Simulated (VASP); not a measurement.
# SrAl2: single point with LDA

SrAl2:

```
Sr Al
1.0
     4.39364    0.00000    0.00000
     0.00000    4.39364    0.00000
     0.00000    0.00000    7.66735
Sr Al
2 4
Cartesian
  2.1968 0.0000 2.4992
  0.0000 2.1968 5.1681
  0.0000 0.0000 0.0000
  2.1968 2.1968 0.0000
  0.0000 2.1968 1.5972
  2.1968 0.0000 6.0702
```

| Property | Result |
| --- | --- |
| Program | VASP 6.6.1 |
| Task | single point |
| Functional | LDA |
| Potentials or basis | VASP PAW LDA potentials, release 64 (Sr_sv, Al) |
| Cutoff | 500 eV |
| k mesh | 5 × 5 × 3 |
| Occupations | gaussian, width 0.05 eV |
| Spin | no spin polarisation |

* Pressure: 0.1 GPa
* Largest force: 0.012 eV/Å
* Band gap on the k mesh: zero (bands 16 and 17 overlap by 0.32 eV)

Forces in eV/Å, atoms in the order of the input:
```
Sr   0.000  0.000  0.012
Sr   0.000  0.000 -0.012
Al   0.000  0.000  0.000
Al   0.000  0.000  0.000
Al   0.000  0.000  0.003
Al   0.000  0.000 -0.003
```

Levels at points of the mesh, in eV from the Fermi level:
```tsv
k point	band 12	band 13	band 14	band 15	band 16	band 17	band 18	band 19	band 20	band 21
(0.00, 0.00, 0.00)	-1.95	-1.95	-1.85	0.01	0.32	0.45	1.05	1.05	2.06	2.13
```

It took 35 s on 1 thread of Intel(R) Xeon(R) Processor (Emerald Rapids), with other jobs on the host, peak memory 0.2 GiB.
